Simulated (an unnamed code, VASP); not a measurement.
# EuS in VASP and in the unnamed code

The input POSCAR:

```
EuS
1.0
    0.0000000000      2.9753217146      2.9753217146
    2.9753217146      0.0000000000      2.9753217146
    2.9753217146      2.9753217146      0.0000000000
Eu S
1 1
Direct
    0.0000000000      0.0000000000      0.0000000000
    0.5000000000      0.5000000000      0.5000000000
```

INCAR.step1

```
SYSTEM = EuS
ALGO = Normal
EDIFF = 1E-5
ENCUT = 800
GGA = PE
GGA_COMPAT = .FALSE.
ISMEAR = 0
ISPIN = 2
LASPH = .TRUE.
LCHARG = .FALSE.
LMAXMIX = 6
LREAL = .FALSE.
LWAVE = .TRUE.
MAGMOM = 7.48 0
NBANDS = 22
NELM = 200
PREC = Accurate
SIGMA = 0.05
```

INCAR.step2

```
SYSTEM = EuS
ALGO = Normal
EDIFF = 1E-6
ENCUT = 800
GGA_COMPAT = .FALSE.
ISIF = 2
ISMEAR = 0
ISPIN = 2
ISTART = 1
LASPH = .TRUE.
LCHARG = .TRUE.
LELF = .TRUE.
LMAXMIX = 6
LMIXTAU = .TRUE.
LORBIT = 11
LREAL = .FALSE.
LVHAR = .TRUE.
LWAVE = .FALSE.
MAGMOM = 7.48 0
METAGGA = R2SCAN
NBANDS = 22
NELM = 200
PREC = Accurate
SIGMA = 0.05
```

File KPOINTS:

```
k-points
0
G
  10 10 10
  0 0 0
```

Input for the unnamed code:

```yaml
crystal:
  lattice:
    - [0.0, 2.9753217146, 2.9753217146]
    - [2.9753217146, 0.0, 2.9753217146]
    - [2.9753217146, 2.9753217146, 0.0]
  atoms:
    - { symbol: Eu, position: [0.0, 0.0, 0.0], spin: 7.48 }
    - { symbol: S, position: [0.5, 0.5, 0.5] }
basis:
  ecutwfc: 500
  ecutrho_ratio: 4
kpoints:
  mp_grid: { grid: [10, 10, 10] }
hamiltonian:
  xc: r2scan
scf:
  occupations: { method: gaussian, width: 0.05 }
output:
  forces: true
  stress: true
  eigenvalues: true
  populations: true
magnetization:
  spin_polarized: true
```

Alike in both runs: task single point; functional r2SCAN; k mesh 10 × 10 × 10; occupations gaussian, width 0.05 eV; collinear spin.

|  | VASP | unnamed code |
| --- | --- | --- |
| version | VASP 6.6.1 | unnamed code |
| potentials or method | VASP PAW PBE potentials, release 64 (Eu, S) | scalar-relativistic, plane waves, PAW |
| plane-wave cutoff (eV) | 800 | 500 |
| valence electrons in the cell | 23 | 23 |

|  | VASP | unnamed code | unnamed code less VASP |
| --- | --- | --- | --- |
| gap on the k mesh at the Fermi level (eV) | none | none | - |
| pressure (GPa) | -2.4 | -1.9 | +0.42 |
| net moment per atom (μB) | 3.50 | 3.50 | +0.001 |
| size of the moment on the site where the two differ most (μB) | 6.54 | 6.82 | +0.280 |

VASP's potentials were made for PBE, not for r2SCAN. Site moments also hang on the region over which each program counts them. A gap of «none» marks a metal or a gap that the smearing closes. With one functional, cell and mesh, what is left measures potentials, basis and numerics. The unnamed code's warnings: given moment on shells, stability check not made.

Neither program's run includes spin-orbit coupling.

Cost of the runs:

|  | VASP | unnamed code |
| --- | --- | --- |
| wall time | not given | 23 s |
| run on | 1 core | 2 threads |
| processor | virtual AMD Turin | Intel Xeon at 2.7 GHz |
| launch command | `mpirun -np 1 vasp_std > vasp.out` | `dft run input.yaml --threads 2 --pin off --max-ram 5120MiB --backend cpu --events-out ev --progress --plain --runs-dir out` |

Each run was timed once on a host shared with other jobs, which can slow it. A time includes anything else that the run computed. The unnamed code was a development build.
